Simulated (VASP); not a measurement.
# ZnCu2SnSe4 (I-4) in VASP: a series of runs, part 2 of 2

VASP 6.6.1. Earlier steps stand in the parts before.

### 4 Single point, PBE

This run uses another cell than the first one, of 25.85 Å³/atom.

The input, INCAR:

```
SYSTEM = ZnCu2SnSe4
PREC = Accurate ; ENCUT = 520
EDIFF = 1E-6 ; ISMEAR = -1
SIGMA = 0.05 ; LREAL = .FALSE.
LASPH = .TRUE. ; NELM = 60
ALGO = Normal ; ISIF = 2
LWAVE = .FALSE. ; LCHARG = .FALSE.
GGA = PE ; NBANDS = 46
```

The input, KPOINTS:

```
Automatic mesh
0
G
  5 5 5
  0 0 0
```

The input, POSCAR:

```
ZnCu2SnSe4
1.0
   -3.0010624800      3.0010624800      5.7398310000
    3.0010624800     -3.0010624800      5.7398310000
    3.0010624800      3.0010624800     -5.7398310000
Sn Se Zn Cu
1 4 1 2
Direct
    0.5000000000      0.5000000000      0.0000000000
    0.3639631071      0.8876780680      0.9914233099
    0.8962547581      0.3725397973      0.0085766901
    0.1123219320      0.1037452419      0.4762850392
    0.6274602027      0.6360368929      0.5237149608
    0.7500000000      0.2500000000      0.5000000000
    0.0000000000      0.0000000000      0.0000000000
    0.2500000000      0.7500000000      0.5000000000
```

Potentials or basis: VASP PAW PBE potentials, release 64 (Sn_d, Se, Zn, Cu).

Run with:

```console
> cat potpaw_PBE.64/Sn_d/POTCAR potpaw_PBE.64/Se/POTCAR potpaw_PBE.64/Zn/POTCAR potpaw_PBE.64/Cu/POTCAR > POTCAR
> mpirun -np 1 vasp_std > vasp.out
```

OUTCAR:

```text
SYSTEM = ZnCu2SnSe4
   PREC = Accurate
   ENCUT = 520
   EDIFF = 1E-6
   ISMEAR = -1
   LREAL = .FALSE.
   LASPH = .TRUE.
   NELM = 60
   ISIF = 2
   GGA = PE

 ion  position               nearest neighbor table
   1  0.500  0.500  0.000-   5 2.68   3 2.68   4 2.68   2 2.68
   2  0.364  0.888  0.991-   8 2.50   7 2.51   6 2.56   1 2.68
   3  0.896  0.373  0.009-   8 2.50   7 2.51   6 2.56   1 2.68
   4  0.112  0.104  0.476-   8 2.50   7 2.51   6 2.56   1 2.68
   5  0.627  0.636  0.524-   8 2.50   7 2.51   6 2.56   1 2.68
   6  0.750  0.250  0.500-   3 2.56   4 2.56   2 2.56   5 2.56
   7  0.000  0.000  0.000-   2 2.51   5 2.51   4 2.51   3 2.51
   8  0.250  0.750  0.500-   5 2.50   3 2.50   4 2.50   2 2.50
[... 1236 lines left out ...]
  in kB      -39.3878938    -39.3878938    -26.5229585     -0.0000008      0.0000000      0.0000000
  external PRESSURE =     -35.0995820 kB  Pullay stress =       0.0000000 kB

 VOLUME and BASIS-vectors are now :
 -----------------------------------------------------------------------------
  energy-cutoff  :      520.00
  volume of cell :      206.78
      direct lattice vectors                 reciprocal lattice vectors
    -3.001062480  3.001062480  5.739831000     0.000000000  0.166607661  0.087110579
     3.001062480 -3.001062480  5.739831000     0.166607661  0.000000000  0.087110579
     3.001062480  3.001062480 -5.739831000     0.166607661  0.166607661  0.000000000

 POSITION                                       TOTAL-FORCE (eV/Angst)
 -----------------------------------------------------------------------------------
      0.00000      0.00000      5.73983         0.000000      0.000000     -0.000000
      4.54702      1.40362      1.49361        -0.005215      0.013471     -0.010683
     -1.54596      1.59744      7.23344         0.005215     -0.013471     -0.010683
      1.40362      1.45510     -1.49361         0.013471      0.005215      0.010683
      1.59744      1.54596      4.24622        -0.013471     -0.005215      0.010683
      0.00000      3.00106      2.86992         0.000000      0.000000     -0.000000
      0.00000      0.00000      0.00000         0.000000      0.000000     -0.000000
      3.00106      0.00000      2.86992         0.000000      0.000000     -0.000000
 -----------------------------------------------------------------------------------
    total drift:                                0.000021      0.000021      0.000018

  FREE ENERGIE OF THE ION-ELECTRON SYSTEM (eV)
  ---------------------------------------------------
  free  energy   TOTEN  =       -29.3974044140 eV

  energy  without entropy=      -29.3937861776  energy(sigma->0) =      -29.39559530
```

OSZICAR:

```text
N       E                     dE             d eps       ncg     rms          rms(c)
DAV:   1     0.685029223374E+03    0.68503E+03   -0.31008E+04  1932   0.181E+03
DAV:   2     0.837691435034E+02   -0.60126E+03   -0.58058E+03  1932   0.469E+02
DAV:   3    -0.231931451164E+02   -0.10696E+03   -0.10426E+03  2378   0.193E+02
DAV:   4    -0.308672729695E+02   -0.76741E+01   -0.75409E+01  2448   0.507E+01
DAV:   5    -0.312058364559E+02   -0.33856E+00   -0.33792E+00  2702   0.117E+01    0.120E+01
DAV:   6    -0.319408272903E+02   -0.73499E+00   -0.34246E+01  2946   0.893E+01    0.102E+01
DAV:   7    -0.293764622287E+02    0.25644E+01   -0.84086E+00  2522   0.667E+01    0.454E+00
DAV:   8    -0.294962866889E+02   -0.11982E+00   -0.42370E+00  3160   0.286E+01    0.337E+00
DAV:   9    -0.294179384454E+02    0.78348E-01   -0.14205E+00  2764   0.195E+01    0.117E+00
DAV:  10    -0.293948674398E+02    0.23071E-01   -0.13992E-01  2732   0.804E+00    0.249E-01
DAV:  11    -0.293968999462E+02   -0.20325E-02   -0.24472E-02  3020   0.242E+00    0.239E-01
DAV:  12    -0.293973028474E+02   -0.40290E-03   -0.38285E-03  2954   0.127E+00    0.783E-02
DAV:  13    -0.293973769154E+02   -0.74068E-04   -0.77516E-04  2816   0.342E-01    0.171E-02
DAV:  14    -0.293973951554E+02   -0.18240E-04   -0.91573E-05  2722   0.867E-02    0.147E-02
DAV:  15    -0.293974036831E+02   -0.85276E-05   -0.28473E-05  2860   0.758E-02    0.417E-03
DAV:  16    -0.293974044140E+02   -0.73089E-06   -0.29369E-06  1868   0.269E-02
   1 F= -.29397404E+02 E0= -.29395595E+02  d E =-.361824E-02
```

stdout:

```text
POSCAR found type information on POSCAR SnSeZnCu
 POSCAR found :  4 types and       8 ions
 scaLAPACK will be used
 LDA part: xc-table for (Slater+PW92), standard interpolation
 POSCAR, INCAR and KPOINTS ok, starting setup
 FFT: planning ... GRIDC
 FFT: planning ... GRID_SOFT
 FFT: planning ... GRID
 WAVECAR not read
 entering main loop
```

Wall time 3.2 min (1 thread of Intel Xeon 6975P-C (Granite Rapids), shared host); peak memory 0.55 GiB.

Results:

- Free energy: -29.3974 eV
- Pressure: -3.5 GPa
- Largest force: 0.018 eV/Å
- Band gap on the k mesh: 0.13 eV

Forces on the atoms (eV/Å):
```
Sn   0.000  0.000  0.000
Se  -0.005  0.013 -0.011
Se   0.005 -0.013 -0.011
Se   0.013  0.005  0.011
Se  -0.013 -0.005  0.011
Zn   0.000  0.000  0.000
Cu   0.000  0.000  0.000
Cu   0.000  0.000  0.000
```

Caveat: the cell stands under tension; semilocal functionals underestimate gaps, and a narrow one can read as zero; spin-orbit coupling is left out, which moves the levels of the heavy elements.

### 5 Single point, PBE

This run uses another cell than the first one, of 23.42 Å³/atom.

The input, INCAR:

```
ALGO     = Normal         # electronic algorithm
EDIFF    = 1E-7           # SCF threshold, eV
ENCUT    = 520            # plane-wave cutoff, eV
GGA      = PE             # functional
ISIF     = 2              # what is computed and relaxed
ISMEAR   = -1             # smearing method
LASPH    = T              # aspherical terms in the spheres
LCHARG   = T              # write CHGCAR
LELF     = T              # ELF
LREAL    = F              # projectors in reciprocal space
LVHAR    = T            
LWAVE    = F              # write WAVECAR
NBANDS   = 46             # bands
NELM     = 100            # most SCF steps
PREC     = Accurate       # precision mode
SIGMA    = 0.05           # smearing width, eV
```

The input, KPOINTS:

```
k-points
0
Gamma
  6 6 6
```

The input, POSCAR:

```
ZnCu2SnSe4
1.0
   -2.8567806300      2.8567806300      5.7398310000
    2.8567806300     -2.8567806300      5.7398310000
    2.8567806300      2.8567806300     -5.7398310000
Sn Se Zn Cu
1 4 1 2
Direct
    0.5000000000      0.5000000000      0.0000000000
    0.3608588435      0.8904688910      0.9906752767
    0.8997936143      0.3701835669      0.0093247233
    0.1095311090      0.1002063857      0.4703899525
    0.6298164331      0.6391411565      0.5296100475
    0.7500000000      0.2500000000      0.5000000000
    0.0000000000      0.0000000000      0.0000000000
    0.2500000000      0.7500000000      0.5000000000
```

Run with:

```console
> cat potpaw_PBE.64/Sn_d/POTCAR potpaw_PBE.64/Se/POTCAR potpaw_PBE.64/Zn/POTCAR potpaw_PBE.64/Cu/POTCAR > POTCAR
> mpirun -np 1 vasp_std > vasp.out
```

It took 5.6 min on 1 thread of Intel Xeon 6975P-C (Granite Rapids), shared host; peak memory 0.61 GiB.

The run converged. Its results:

```yaml
Free_energy: -29.5728 eV
Pressure: 1.4 GPa
Largest_force: 0.018 eV/Å
Band_gap_on_the_k_mesh: 0.01 eV
```

Forces in eV/Å, atoms in the order of the input:
```
Sn   0.000  0.000  0.000
Se  -0.009  0.014 -0.006
Se   0.009 -0.014 -0.006
Se   0.014  0.009  0.006
Se  -0.014 -0.009  0.006
Zn   0.000  0.000  0.000
Cu   0.000  0.000  0.000
Cu   0.000  0.000  0.000
```

Stress tensor (GPa, compression positive):
```
1.47 0.00 0.00
0.00 1.47 0.00
0.00 0.00 1.34
```

Levels at points of the mesh, in eV from the valence-band top:
| k point | band 34 | band 35 | band 36 | band 37 | band 38 | band 39 |
| --- | --- | --- | --- | --- | --- | --- |
| (0.00, 0.00, 0.00) | -0.25 | 0.00 | 0.00 | 0.01 | 1.75 | 2.29 |
| (0.50, 0.00, 0.00) | -1.19 | -1.08 | -0.56 | 1.30 | 2.76 | 2.91 |
| (0.50, 0.50, 0.00) | -0.75 | -0.54 | -0.38 | 0.16 | 1.81 | 2.65 |
| (0.50, 0.50, 0.50) | -1.13 | -0.89 | -0.89 | 0.85 | 1.78 | 1.78 |

Caveat: the smearing spreads over this small gap; semilocal functionals underestimate gaps, and a narrow one can read as zero; spin-orbit coupling is left out, which moves the levels of the heavy elements. A k mesh can miss the band edges.

### 6 Single point, PBEsol

The input, INCAR:

```
PREC = Accurate ; ENCUT = 520
EDIFF = 1E-7 ; ISMEAR = -1
SIGMA = 0.05 ; LREAL = F
LASPH = T ; NELM = 80
ALGO = Normal ; ISIF = 2
LWAVE = F ; LCHARG = T
GGA = PS ; LELF = T
LVHAR = T ; NBANDS = 46
```

The input, KPOINTS:

```
regular mesh
0
Gamma
  6 6 6
```

The input, POSCAR:

```
ZnCu2SnSe4
1.0
   -2.7702115200      2.7702115200      5.7398310000
    2.7702115200     -2.7702115200      5.7398310000
    2.7702115200      2.7702115200     -5.7398310000
Sn Se Zn Cu
1 4 1 2
Direct
    0.5000000000      0.5000000000      0.0000000000
    0.3634660000      0.8897130000      0.9932200000
    0.8964930000      0.3702460000      0.0067800000
    0.1102870000      0.1035070000      0.4737530000
    0.6297540000      0.6365340000      0.5262470000
    0.7500000000      0.2500000000      0.5000000000
    0.0000000000      0.0000000000      0.0000000000
    0.2500000000      0.7500000000      0.5000000000
```

Potentials or basis: VASP PAW PBE potentials, release 64 (Sn_d, Se, Zn, Cu).

Run with:

```console
> cat potpaw_PBE.64/Sn_d/POTCAR potpaw_PBE.64/Se/POTCAR potpaw_PBE.64/Zn/POTCAR potpaw_PBE.64/Cu/POTCAR > POTCAR
> mpirun -np 1 vasp_std > vasp.out
```

It took 20 min on 1 thread of Intel Xeon 8259CL, shared host; peak memory 0.61 GiB.

The run converged. Its results:

| Quantity | Value |
| --- | --- |
| Free energy | -32.7264 eV |
| Pressure | 2.4 GPa |
| Largest force | 0.298 eV/Å |
| Band gap on the k mesh | zero (filled and empty bands touch) |

Forces in eV/Å, atoms in the order of the input:
```
Sn   0.000  0.000  0.000
Se   0.093 -0.273  0.078
Se  -0.093  0.273  0.078
Se  -0.273 -0.093 -0.078
Se   0.273  0.093 -0.078
Zn   0.000  0.000  0.000
Cu   0.000  0.000  0.000
Cu   0.000  0.000  0.000
```

Stress tensor (GPa, compression positive):
```
2.78 0.00 0.00
0.00 2.78 0.00
0.00 0.00 1.54
```

Levels at points of the mesh, in eV from the Fermi level:
```tsv
k point	band 33	band 34	band 35	band 36	band 37	band 38	band 39	band 40
(0.00, 0.00, 0.00)	-1.82	-0.20	-0.13	-0.06	-0.06	1.64	2.41	3.28
(0.50, 0.00, 0.00)	-1.47	-1.45	-1.29	-0.74	1.46	2.63	2.84	3.90
(0.50, 0.50, 0.00)	-0.98	-0.87	-0.64	-0.53	0.24	1.71	2.78	3.78
(0.50, 0.50, 0.50)	-1.31	-1.31	-1.06	-1.06	0.90	1.49	1.49	1.94
```

Caveat: semilocal functionals underestimate gaps, and a narrow one can read as zero; the PAW data sets were made with another functional, which shifts forces and pressure a little; spin-orbit coupling is left out, which moves the levels of the heavy elements. With open d or f shells a metallic result of PBEsol can be an artefact of self-interaction; +U or a hybrid may open a gap.

### 7 Overview

```csv
level,cell,k mesh,gap on the mesh (eV),pressure (GPa),largest force (eV/Å)
PBE,"a = 6.949 Å, angles 133.0, 133.0, 68.6°, 8 atoms, atomic positions A",6 × 6 × 6,none,5.9,0.02
PBE,"a = 6.996 Å, angles 132.3, 132.3, 69.7°, 8 atoms, atomic positions B",6 × 6 × 6,none,2.7,0.02
PBE,"a = 7.139 Å, angles 130.3, 130.3, 73.0°, 8 atoms, atomic positions C",5 × 5 × 5,0.13,-3.5,0.02
PBE,"a = 7.019 Å, angles 132.0, 132.0, 70.3°, 8 atoms, atomic positions D",6 × 6 × 6,0.01,1.4,0.02
PBEsol,"a = 6.949 Å, angles 133.0, 133.0, 68.6°, 8 atoms, atomic positions E",6 × 6 × 6,none,2.4,0.30
```

Alike in all rows: task single point; potentials or basis VASP PAW PBE potentials, release 64 (Sn_d, Se, Zn, Cu); no spin polarisation; cutoff (eV) 520; smearing fermi-dirac 0.05 eV.

Caveats: semilocal functionals underestimate gaps, and a narrow one can read as zero; spin-orbit coupling is left out, which moves the levels of the heavy elements; the cell stands under pressure (at least some runs); the cell stands under tension (at least some runs); the smearing spreads over this small gap (at least some runs); the PAW data sets were made with another functional, which shifts forces and pressure a little (at least some runs).

Total energies depend on the potentials used, so only differences within one code and one set of settings carry meaning.
